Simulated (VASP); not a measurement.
# RbGeN in VASP: notebook

Runs on RbGeN. Level: PBE. Tasks: single point.

Program: VASP 6.6.1. These are calculated values, not measurements. Logs are shortened: lines on timing, memory, paths and dates and some standing lists are left out, and cuts for length are marked.

**1. The cell of the first run**

Symmetry: C2/m, No. 12, monoclinic system. Conventional cell: a = 7.400 Å, b = 7.066 Å, c = 3.885 Å, α = 90.00°, β = 121.39°, γ = 90.00°. Within 4.2 Å of Rb (site symmetry 2/m) lie 6 N at 3.16 to 4.03 Å and 6 Ge at 3.53 to 3.72 Å and 2 Rb at 3.89 Å. Ge (site symmetry 2/m) has 2 N at 1.94 Å within 2.6 Å. N (site symmetry 2/m) has 2 Ge at 1.94 Å within 2.6 Å.

**2. Single point, PBE**

File INCAR:

```
SYSTEM = RbGeN
PREC     = Accurate       ! precision mode
ENCUT    = 520            ! plane-wave cutoff, eV
EDIFF    = 1E-6           ! SCF threshold, eV
ISMEAR   = 0              ! smearing method
SIGMA    = 0.1            ! smearing width, eV
LREAL    = .FALSE.        ! projectors in reciprocal space
LASPH    = .TRUE.         ! aspherical terms in the spheres
NELM     = 60             ! most SCF steps
ALGO     = Normal         ! electronic algorithm
ISIF     = 2              ! what is computed and relaxed
LWAVE    = .FALSE.        ! write WAVECAR
LCHARG   = .FALSE.        ! write CHGCAR
GGA      = PE             ! functional
NBANDS   = 21             ! bands
```

File KPOINTS:

```
Automatic mesh
0
G
  4 4 4
  0 0 0
```

File POSCAR:

```
RbGeN
1.0
    3.6837669950     -3.5331277734     -0.3463154408
    3.6837669950      3.5331277734     -0.3463154408
   -1.7041099111      0.0000000000      3.4916814596
Rb Ge N
1 1 1
Direct
    0.0000000000      0.0000000000      0.0000000000
    0.5000000000      0.5000000000      0.0000000000
    0.5000000000      0.5000000000      0.5000000000
```

Potentials or basis: VASP PAW PBE potentials, release 64 (Rb_sv, Ge_d, N).

Run with:

```
$ cat potpaw_PBE.64/Rb_sv/POTCAR potpaw_PBE.64/Ge_d/POTCAR potpaw_PBE.64/N/POTCAR > POTCAR
$ mpirun -np 1 vasp_std > vasp.out
```

OUTCAR:

```text
SYSTEM = RbGeN
   PREC = Accurate
   ENCUT = 520
   EDIFF = 1E-6
   ISMEAR = 0
   LREAL = .FALSE.
   LASPH = .TRUE.
   NELM = 60
   ISIF = 2
   GGA = PE

 ion  position               nearest neighbor table
   1  0.000  0.000  0.000-   3 3.16   3 3.16   2 3.53   2 3.53   2 3.70   2 3.70   2 3.72   2 3.72

   2  0.500  0.500  0.000-   3 1.94   3 1.94   1 3.53   1 3.53   1 3.70   1 3.70   1 3.72   1 3.72

   3  0.500  0.500  0.500-   2 1.94   2 1.94   1 3.16   1 3.16

  LATTYP: Found a base centered monoclinic cell.
 ALAT       =     7.4000199075
 B/A-ratio  =     0.9548968293
 C/A-ratio  =     0.5250438916
 COS(beta)  =    -0.5207903515

  Lattice vectors:

 A1 = (   3.6837669950,  -3.5331277734,  -0.3463154408)
 A2 = (   3.6837669950,   3.5331277734,  -0.3463154408)
 A3 = (  -1.7041099111,   0.0000000000,   3.4916814596)

Analysis of symmetry for initial positions (statically):
=====================================================================
 Subroutine PRICEL returns:
 Original cell was already a primitive cell.

 Routine SETGRP: Setting up the symmetry group for a
 base centered monoclinic supercell.

 Subroutine GETGRP returns: Found  4 space group operations
 (whereof  4 operations were pure point group operations)
 out of a pool of  4 trial point group operations.

The static configuration has the point symmetry C_2h.

Analysis of symmetry for dynamics (positions and initial velocities):
=====================================================================
 Subroutine PRICEL returns:
 Original cell was already a primitive cell.

 Routine SETGRP: Setting up the symmetry group for a
 base centered monoclinic supercell.

 Subroutine GETGRP returns: Found  4 space group operations
 (whereof  4 operations were pure point group operations)
 out of a pool of  4 trial point group operations.

The dynamic configuration has the point symmetry C_2h.

 Subroutine INISYM returns: Found  4 space group operations
 (whereof  4 operations are pure point group operations),
 and found     1 'primitive' translations

----------------------------------------------------------------------------------------

                                     Primitive cell

  volume of cell :      86.7198

[... 84 lines left out ...]
   LNONCOLLINEAR =      F non collinear calculations
   LSORBIT =      F    spin-orbit coupling
   LASPH  =      T    aspherical Exc in radial PAW
   ENCUT  =  520.0 eV  38.22 Ry    6.18 a.u.   9.51  9.51  7.22*2*pi/ulx,y,z
   NELM   =     60;   NELMIN=  2; NELMDL= -5     # of ELM steps
   EDIFF  = 0.1E-05   stopping-criterion for ELM
   LREAL  =      F    real-space projection
   EDIFFG = 0.1E-04   stopping-criterion for IOM
   NSW    =      0    number of steps for IOM
   IBRION =     -1    ionic relax: 0-MD 1-quasi-New 2-CG
   NFREE  =      0    steps in history (QN), initial steepest desc. (CG)
   ISIF   =      2    stress and relaxation
   ISYM   =      2    0-nonsym 1-usesym 2-fastsym
   POTIM  = 0.5000    time-step for ionic-motion
   TEBEG  =    0.0;   TEEND  =   0.0 temperature during run
   PSTRESS=    0.0 pullay stress
   NELECT =      28.0000    total number of electrons
   NUPDOWN=      -1.0000    fix difference up-down
   EMIN   =  10.00;   EMAX   =-10.00  energy-range for DOS
   EFERMI =   0.00;   METHOD = LEGACY
   ISMEAR =     0;   SIGMA  =   0.10  broadening in eV -4-tet -1-fermi 0-gaus
   EFERMI_NEDOS =   21; number of points for ismear=-14 and -15
   IALGO  =     38    algorithm
   IMIX   =      4    mixing-type and parameters
     AMIX     =   0.40;   BMIX     =  1.00
     AMIX_MAG =   1.60;   BMIX_MAG =  1.00
  volume/ion in A,a.u.               =      28.91       195.07
  Fermi-wavevector in a.u.,A,eV,Ry     =   1.123108  2.122366 17.161996  1.261371
  Thomas-Fermi vector in A             =   2.259772
   LORBIT       =      0    0 simple, 1 ext, 2 COOP (PROOUT), +10 PAW based schemes
   GGA     = PE    functional components
   LHFCALC =     F    Hartree Fock is set to
   AEXX    =    0.0000 exact exchange contribution
   IVDW    =     0    specifies the selected vdW correction
   LEPSILON=     F    determine dielectric tensor
   LRPA    =     F    only Hartree local field effects (RPA)
 non-spin polarized calculation
 Gauss-broadening in eV      SIGMA  =   0.10
  energy-cutoff  :      520.00
  volume of cell :       86.72
 maximum number of plane-waves:      2348
 NGX is ok and might be reduce to    40
   NGX = 19   NGY = 19   NGZ = 15

 number of electron      27.9999995 magnetization

 Free energy of the ion-electron system (eV)
  ---------------------------------------------------
  ext. energy  EPLUGINS =         0.00000000
  ---------------------------------------------------
  free energy    TOTEN  =       -12.35558042 eV

  energy without entropy =      -12.34977024  energy(sigma->0) =      -12.35267533

 E-fermi :   1.6636     XC(G=0):  -7.9506

 val. band max:        1.5637196677   @ k =   0.2500  -0.0000   0.5000
 cond. band min:       1.7623093452   @ k =   0.5000   0.2500   0.5000
 fundamental gap:      0.1985896775
 Fermi energy:         1.6635865834

 k-point     1 :       0.0000    0.0000    0.0000
  band No.  band energies     occupation
      1     -25.9752      2.00000
      2     -22.7221      2.00000
      3     -22.6999      2.00000
      4     -22.6685      2.00000
      5     -22.6052      2.00000
      6     -22.5634      2.00000
[... 565 lines left out ...]
     20       7.8464      0.00000
     21       8.4498      0.00000

------------------------ aborting loop because EDIFF is reached ----------------------------------------

  FORCE on cell =-STRESS in cart. coord.  units (eV):
  Direction    XX          YY          ZZ          XY          YZ          ZX
  --------------------------------------------------------------------------------------
  -------------------------------------------------------------------------------------
  Total        0.0095047      0.1641572     -0.0271202      0.0000000      0.0000000     -0.0027028
  in kB        0.1756034      3.0328600     -0.5010548      0.0000000      0.0000000     -0.0499345
  external PRESSURE =       0.9024696 kB  Pullay stress =       0.0000000 kB

 VOLUME and BASIS-vectors are now :
 -----------------------------------------------------------------------------
  energy-cutoff  :      520.00
  volume of cell :       86.72
      direct lattice vectors                 reciprocal lattice vectors
     3.683766995 -3.533127773 -0.346315441     0.142257699 -0.141517667  0.069428657
     3.683766995  3.533127773 -0.346315441     0.142257699  0.141517667  0.069428657
    -1.704109911  0.000000000  3.491681460     0.028219091  0.000000000  0.300167253

 POSITION                                       TOTAL-FORCE (eV/Angst)
 -----------------------------------------------------------------------------------
      0.00000      0.00000      0.00000        -0.000000     -0.000000      0.000000
      3.68377      0.00000     -0.34632         0.000000     -0.000000     -0.000000
      2.83171      0.00000      1.39953         0.000000      0.000000     -0.000000
 -----------------------------------------------------------------------------------
    total drift:                                0.000000     -0.000000     -0.000000

  FREE ENERGIE OF THE ION-ELECTRON SYSTEM (eV)
  ---------------------------------------------------
  free  energy   TOTEN  =       -12.3555804201 eV

  energy  without entropy=      -12.3497702419  energy(sigma->0) =      -12.35267533
```

OSZICAR:

```text
N       E                     dE             d eps       ncg     rms          rms(c)
DAV:   1     0.229242713773E+03    0.22924E+03   -0.13645E+04  1213   0.221E+03
DAV:   2     0.174501171543E+02   -0.21179E+03   -0.19882E+03  1111   0.597E+02
DAV:   3    -0.134907188652E+02   -0.30941E+02   -0.30525E+02  1255   0.133E+02
DAV:   4    -0.150179733208E+02   -0.15273E+01   -0.15238E+01  1282   0.338E+01
DAV:   5    -0.150922762114E+02   -0.74303E-01   -0.74292E-01  1531   0.628E+00    0.928E+00
DAV:   6    -0.130894280514E+02    0.20028E+01   -0.38950E+01  1361   0.240E+01    0.726E+00
DAV:   7    -0.124114172980E+02    0.67801E+00   -0.48742E+00  1331   0.859E+00    0.220E+00
DAV:   8    -0.123527209421E+02    0.58696E-01   -0.37689E-01  1186   0.348E+00    0.653E-01
DAV:   9    -0.123546068621E+02   -0.18859E-02   -0.26263E-02  1414   0.982E-01    0.414E-01
DAV:  10    -0.123556176558E+02   -0.10108E-02   -0.65877E-03  1340   0.667E-01    0.763E-02
DAV:  11    -0.123555569736E+02    0.60682E-04   -0.88891E-04  1233   0.166E-01    0.248E-02
DAV:  12    -0.123555751031E+02   -0.18129E-04   -0.15780E-04  1397   0.120E-01    0.907E-03
DAV:  13    -0.123555793614E+02   -0.42583E-05   -0.21712E-05  1313   0.306E-02    0.582E-03
DAV:  14    -0.123555803677E+02   -0.10063E-05   -0.32822E-06   999   0.107E-02    0.110E-03
DAV:  15    -0.123555804201E+02   -0.52419E-07   -0.25324E-07   814   0.454E-03
   1 F= -.12355580E+02 E0= -.12352675E+02  d E =-.581018E-02
```

stdout:

```text
POSCAR found type information on POSCAR RbGeN
 POSCAR found :  3 types and       3 ions
 scaLAPACK will be used
 LDA part: xc-table for (Slater+PW92), standard interpolation
 POSCAR, INCAR and KPOINTS ok, starting setup
 FFT: planning ... GRIDC
 FFT: planning ... GRID_SOFT
 FFT: planning ... GRID
 WAVECAR not read
 entering main loop
```

Run time: 36 s. Hardware: 1 thread of Intel Xeon Platinum 8488C (Sapphire Rapids), shared host; peak memory 0.23 GiB.

Results:

```yaml
Free_energy: -12.3556 eV
Pressure: 0.1 GPa
Band_gap_on_the_k_mesh: zero (band 14 reaches 1.81 eV, above the bottom of band 15 at 1.39 eV)
```

Levels at points of the mesh, in eV from the Fermi level:
```csv
k point,band 12,band 13,band 14,band 15,band 16,band 17
"(0.00, 0.00, 0.00)",-4.34,-2.69,-2.62,1.94,2.68,2.97
"(0.50, 0.00, 0.00)",-4.04,-3.63,-2.90,1.58,2.48,4.14
"(0.50, 0.50, 0.00)",-4.09,-3.17,-2.95,2.33,2.53,2.71
"(0.00, 0.00, 0.50)",-1.94,-1.80,0.15,0.45,1.73,3.91
"(0.50, 0.00, 0.50)",-1.69,-1.54,-0.38,-0.27,2.13,3.86
"(0.50, 0.50, 0.50)",-1.95,-1.80,0.14,0.43,1.74,3.92
```

Caveat: the k points lie up to 0.47 Å⁻¹ apart.

**3. Single point, PBE**

This run uses another cell than the first one, of 28.64 Å³/atom, 0.991 times its volume.

File INCAR:

```
PREC     = Accurate       # precision mode
ENCUT    = 520            # plane-wave cutoff, eV
EDIFF    = 1E-6           # SCF threshold, eV
ISMEAR   = 0              # smearing method
SIGMA    = 0.1            # smearing width, eV
LREAL    = F              # projectors in reciprocal space
LASPH    = T              # aspherical terms in the spheres
NELM     = 80             # most SCF steps
ALGO     = Normal         # electronic algorithm
ISIF     = 2              # what is computed and relaxed
LWAVE    = F              # write WAVECAR
LCHARG   = T              # write CHGCAR
GGA      = PE             # functional
LELF     = T              # ELF
LVHAR    = T            
NBANDS   = 21             # bands
```

File KPOINTS:

```
Automatic mesh
0
Gamma
  6 6 6
```

File POSCAR:

```
RbGeN
1.0
   -1.8938668966      3.1640868994      3.5850649686
    1.8938668966     -3.1640868994      3.5850649686
    1.8938668966      3.1640868994     -3.5850649686
Rb Ge N
1 1 1
Direct
    0.0000000000      0.0000000000      0.0000000000
    0.5000000000      0.5000000000      0.0000000000
    0.5000000000      0.0000000000      0.5000000000
```

Potentials or basis: VASP PAW PBE potentials, release 64 (Rb_sv, Ge_d, N).

Run with:

```
$ cat potpaw_PBE.64/Rb_sv/POTCAR potpaw_PBE.64/Ge_d/POTCAR potpaw_PBE.64/N/POTCAR > POTCAR
$ mpirun -np 1 vasp_std > vasp.out
```

Wall time 76 s (1 thread of Intel Xeon Platinum 8488C (Sapphire Rapids), shared host); peak memory 0.28 GiB.

Results (log left out):

| Item | Value |
| --- | --- |
| Free energy | -12.2520 eV |
| Pressure | 0.0 GPa |
| Band gap on the k mesh | zero (band 14 reaches 2.40 eV, above the bottom of band 15 at 1.52 eV) |

Stress tensor (GPa, compression positive):
```
-0.16  0.00  0.00
 0.00  0.01  0.00
 0.00  0.00  0.01
```

Levels at points of the mesh, in eV from the Fermi level:
| k point | band 12 | band 13 | band 14 | band 15 | band 16 | band 17 |
| --- | --- | --- | --- | --- | --- | --- |
| (0.00, 0.00, 0.00) | -4.55 | -3.54 | -3.48 | 1.46 | 2.15 | 2.62 |
| (0.50, 0.00, 0.00) | -4.38 | -4.22 | -3.74 | 1.04 | 2.13 | 3.58 |
| (0.00, 0.50, 0.00) | -2.46 | -2.35 | -0.88 | -0.68 | 1.65 | 3.37 |
| (0.50, 0.50, 0.00) | -2.73 | -2.56 | -0.33 | -0.02 | 1.20 | 3.33 |
| (0.50, 0.50, 0.50) | -4.26 | -3.96 | -3.76 | 1.83 | 2.09 | 2.22 |
